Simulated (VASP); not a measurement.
# BN (P6_3/mmc) in VASP: further runs, part 2 of 2

VASP 6.6.1. Earlier steps stand in the parts before.

### Step 4. Single point, PBE-based screened hybrid with 40 % exact exchange

The input, POSCAR:

```
BN
1.0
    2.4982400000      0.0000000000      0.0000000000
   -1.2491200000      2.1635393048      0.0000000000
    0.0000000000      0.0000000000      6.6357000000
N B
2 2
Direct
    0.6666666667      0.3333333333      0.2500000000
    0.3333333333      0.6666666667      0.7500000000
    0.6666666667      0.3333333333      0.7500000000
    0.3333333333      0.6666666667      0.2500000000
```

The input, INCAR.step1:

```
  PREC = Accurate
  ENCUT = 520
  EDIFF = 1E-5
  ISMEAR = -1
  SIGMA = 0.05
  LREAL = False
  LASPH = True
  NELM = 60
  ALGO = Normal
  ISIF = 2
  LWAVE = True
  LCHARG = False
  GGA = PE
  NBANDS = 16
```

The input, INCAR.step2:

```
  PREC = Accurate
  ENCUT = 520
  EDIFF = 1E-6
  ISMEAR = -1
  SIGMA = 0.05
  LREAL = False
  LASPH = True
  NELM = 60
  ALGO = Normal
  ISIF = 2
  LWAVE = False
  LCHARG = False
  GGA = PE
  LHFCALC = True
  AEXX = 0.4
  HFSCREEN = 0.2
  PRECFOCK = Normal
  ISTART = 1
  NBANDS = 16
```

The input, KPOINTS:

```
regular mesh
0
Gamma
  6 6 2
```

Potentials or basis: VASP PAW PBE potentials, release 64 (N, B).

On the command line:

```sh
$ cat potpaw_PBE.64/N/POTCAR potpaw_PBE.64/B/POTCAR > POTCAR
$ cp INCAR.step1 INCAR
$ mpirun -np 1 vasp_std > vasp.out
$ cp INCAR.step2 INCAR
$ mpirun -np 1 vasp_std > vasp.out
```

OUTCAR:

```text
PREC = Accurate
   ENCUT = 520
   EDIFF = 1E-6
   ISMEAR = -1
   LREAL = False
   LASPH = True
   NELM = 60
   ISIF = 2
   GGA = PE
   LHFCALC = True
   AEXX = 0.4
   HFSCREEN = 0.2
   PRECFOCK = Normal
   ISTART = 1

 ion  position               nearest neighbor table
   1  0.667  0.333  0.250-   4 1.44   4 1.44   4 1.44
   2  0.333  0.667  0.750-   3 1.44   3 1.44   3 1.44
   3  0.667  0.333  0.750-   2 1.44   2 1.44   2 1.44
   4  0.333  0.667  0.250-   1 1.44   1 1.44   1 1.44

  LATTYP: Found a hexagonal cell.
 ALAT       =     2.4982400000
 C/A-ratio  =     2.6561499296

  Lattice vectors:

 A1 = (   2.4982400000,   0.0000000000,   0.0000000000)
 A2 = (  -1.2491200000,   2.1635393048,   0.0000000000)
 A3 = (   0.0000000000,   0.0000000000,   6.6357000000)

Analysis of symmetry for initial positions (statically):
=====================================================================
 Subroutine PRICEL returns:
 Original cell was already a primitive cell.

[... 170 lines left out ...]
  energy without entropy =      -44.32559275  energy(sigma->0) =      -44.32559275

 E-fermi :   2.0817     XC(G=0):  -7.2635

 val. band max:        0.9470977232   @ k =   0.3333   0.3333   0.5000
 cond. band min:       7.4090831230   @ k =   0.5000   0.0000   0.0000
 fundamental gap:      6.4619853998
 Fermi energy:         2.0817327591

 k-point     1 :       0.0000    0.0000    0.0000
  band No.  band energies     occupation
      1     -19.7498      2.00000
      2     -19.4294      2.00000
      3      -6.1876      2.00000
      4      -3.7984      2.00000
      5      -0.7406      2.00000
      6      -0.7406      2.00000
[... 243 lines left out ...]
      3      -8.1485      2.00000
      4      -8.1485      2.00000
      5      -7.4718      2.00000
      6      -7.4718      2.00000
[... 8 lines left out ...]
     15      21.5136      0.00000
     16      21.5136      0.00000

------------------------ aborting loop because EDIFF is reached ----------------------------------------

  FORCE on cell =-STRESS in cart. coord.  units (eV):
  Direction    XX          YY          ZZ          XY          YZ          ZX
  --------------------------------------------------------------------------------------
  -------------------------------------------------------------------------------------
  Total       -1.0613115     -1.0613115      0.4277224      0.0000000      0.0000000      0.0000000
  in kB      -47.4097589    -47.4097589     19.1067526      0.0000000      0.0000000      0.0000000
  external PRESSURE =     -25.2375884 kB  Pullay stress =       0.0000000 kB

 VOLUME and BASIS-vectors are now :
 -----------------------------------------------------------------------------
  energy-cutoff  :      520.00
  volume of cell :       35.87
      direct lattice vectors                 reciprocal lattice vectors
     2.498240000  0.000000000  0.000000000     0.400281798  0.231102804  0.000000000
    -1.249120000  2.163539305  0.000000000     0.000000000  0.462205608  0.000000000
     0.000000000  0.000000000  6.635700000     0.000000000  0.000000000  0.150700002

 POSITION                                       TOTAL-FORCE (eV/Angst)
 -----------------------------------------------------------------------------------
      1.24912      0.72118      1.65892         0.000000     -0.000000      0.000000
     -0.00000      1.44236      4.97677         0.000000      0.000000     -0.000000
      1.24912      0.72118      4.97677        -0.000000      0.000000     -0.000000
     -0.00000      1.44236      1.65892         0.000000     -0.000000      0.000000
 -----------------------------------------------------------------------------------
    total drift:                               -0.000000      0.000000     -0.000000

  FREE ENERGIE OF THE ION-ELECTRON SYSTEM (eV)
  ---------------------------------------------------
  free  energy   TOTEN  =       -44.3255927530 eV

  energy  without entropy=      -44.3255927530  energy(sigma->0) =      -44.32559275
```

OUTCAR.step1:

```text
PREC = Accurate
   ENCUT = 520
   EDIFF = 1E-5
   ISMEAR = -1
   LREAL = False
   LASPH = True
[... 484 lines left out ...]
     -0.00000      1.44236      4.97677         0.000000      0.000000      0.000000
      1.24912      0.72118      4.97677        -0.000000      0.000000      0.000000
     -0.00000      1.44236      1.65892         0.000000     -0.000000      0.000000
 -----------------------------------------------------------------------------------
    total drift:                                0.000000     -0.000000      0.000000

  FREE ENERGIE OF THE ION-ELECTRON SYSTEM (eV)
  ---------------------------------------------------
  free  energy   TOTEN  =       -35.1455287357 eV

  energy  without entropy=      -35.1455287357  energy(sigma->0) =      -35.14552874
```

OSZICAR.step1:

```text
N       E                     dE             d eps       ncg     rms          rms(c)
DAV:   1     0.470503001466E+02    0.47050E+02   -0.80509E+03   456   0.926E+02
DAV:   2    -0.356554592491E+02   -0.82706E+02   -0.74454E+02   608   0.218E+02
DAV:   3    -0.387329212870E+02   -0.30775E+01   -0.30603E+01   544   0.423E+01
DAV:   4    -0.387522316351E+02   -0.19310E-01   -0.19308E-01   600   0.365E+00
DAV:   5    -0.387524090466E+02   -0.17741E-03   -0.17741E-03   536   0.335E-01    0.113E+01
DAV:   6    -0.355116954984E+02    0.32407E+01   -0.51744E+00   568   0.176E+01    0.509E+00
DAV:   7    -0.352242538827E+02    0.28744E+00   -0.55950E-01   576   0.553E+00    0.318E+00
DAV:   8    -0.351489156013E+02    0.75338E-01   -0.23415E-01   544   0.323E+00    0.460E-01
DAV:   9    -0.351444844810E+02    0.44311E-02   -0.14356E-02   536   0.979E-01    0.199E-01
DAV:  10    -0.351454170741E+02   -0.93259E-03   -0.12703E-03   512   0.272E-01    0.345E-02
DAV:  11    -0.351455171854E+02   -0.10011E-03   -0.97544E-05   552   0.792E-02    0.261E-02
DAV:  12    -0.351455286098E+02   -0.11424E-04   -0.28924E-05   480   0.376E-02    0.272E-03
DAV:  13    -0.351455287357E+02   -0.12600E-06   -0.74318E-07   384   0.668E-03
   1 F= -.35145529E+02 E0= -.35145529E+02  d E =-.119587E-10
```

Wall time 3.5 min (1 thread of Intel Xeon Platinum 8488C (Sapphire Rapids), shared host); peak memory 0.25 GiB.

What came out:

```
Free energy            : -44.3256 eV
Pressure               : -2.5 GPa
Band gap on the k mesh : 6.46 eV (least direct gap 6.97 eV)
```

Caveat: the k points lie up to 0.48 Å⁻¹ apart; the PAW data sets were made with another functional, which shifts forces and pressure a little. A k mesh can miss the band edges.

### Step 5. Single point, PBE-based screened hybrid with 50 % exact exchange

POSCAR is that of step 4.

The input, INCAR.step1:

```
SYSTEM = BN
PREC = Accurate ; ENCUT = 520
EDIFF = 1E-5 ; ISMEAR = -1
SIGMA = 0.05 ; LREAL = .FALSE.
LASPH = .TRUE. ; NELM = 60
ALGO = Normal ; ISIF = 2
LWAVE = .TRUE. ; LCHARG = .FALSE.
NBANDS = 16 ; GGA = PE
```

The input, INCAR.step2:

```
SYSTEM = BN
PREC = Accurate ; ENCUT = 520
EDIFF = 1E-6 ; ISMEAR = -1
SIGMA = 0.05 ; LREAL = .FALSE.
LASPH = .TRUE. ; NELM = 60
ALGO = Normal ; ISIF = 2
LWAVE = .FALSE. ; LCHARG = .FALSE.
GGA = PE ; LHFCALC = .TRUE.
AEXX = 0.5 ; HFSCREEN = 0.2
PRECFOCK = Normal ; NBANDS = 16
ISTART = 1
```

The input, KPOINTS:

```
Automatic mesh
0
G
  6 6 2
  0 0 0
```

On the command line:

```sh
$ cat potpaw_PBE.64/N/POTCAR potpaw_PBE.64/B/POTCAR > POTCAR
$ cp INCAR.step1 INCAR
$ mpirun -np 1 vasp_std > vasp.out
$ cp INCAR.step2 INCAR
$ mpirun -np 1 vasp_std > vasp.out
```

Wall time 3.8 min (1 thread of Intel Xeon Platinum 8488C (Sapphire Rapids), shared host); peak memory 0.25 GiB.

Results (log left out):

| Property | Result |
| --- | --- |
| Free energy | -46.6639 eV |
| Pressure | -4.3 GPa |
| Band gap on the k mesh | 7.04 eV (least direct gap 7.56 eV) |

Stress tensor (GPa, compression positive):
```
-7.28  0.00  0.00
 0.00 -7.28  0.00
 0.00  0.00  1.63
```

Levels at points of the mesh, in eV from the valence-band top:
```csv
k point,band 4,band 5,band 6,band 7,band 8,band 9,band 10,band 11,band 12,band 13
"(0.00, 0.00, 0.00)",-4.88,-1.76,-1.76,-1.72,-1.72,7.74,13.86,15.24,15.24,15.40
"(0.50, 0.00, 0.00)",-10.62,-5.05,-4.97,-1.63,-0.52,7.04,8.69,12.77,13.26,15.71
"(0.00, 0.00, 0.50)",-6.23,-1.74,-1.74,-1.74,-1.74,10.47,10.47,15.31,15.31,15.31
"(0.50, 0.00, 0.50)",-10.66,-5.01,-5.01,-1.06,-1.06,7.56,7.56,13.26,13.26,16.88
```

Caveat: the k points lie up to 0.48 Å⁻¹ apart; the PAW data sets were made with another functional, which shifts forces and pressure a little.

### Step 6. Overview

| level | share of exact exchange | gap on the mesh (eV) | pressure (GPa) |
| --- | --- | --- | --- |
| PBE-based screened hybrid with 25 % exact exchange | 0.25 | 5.62 | 0.2 |
| PBE-based screened hybrid with 30 % exact exchange | 0.3 | 5.90 | -0.7 |
| PBE-based screened hybrid with 40 % exact exchange | 0.4 | 6.46 | -2.5 |
| PBE-based screened hybrid with 50 % exact exchange | 0.5 | 7.04 | -4.3 |

Alike in all rows: task single point; potentials or basis VASP PAW PBE potentials, release 64 (N, B); no spin polarisation; cell as given; k mesh 6 × 6 × 2; cutoff (eV) 520; smearing fermi-dirac 0.05 eV.

Caveats: all runs use coarse meshes; the PAW data sets were made with another functional, which shifts forces and pressure a little.

Absolute energies hang on the potentials; compare differences alone.
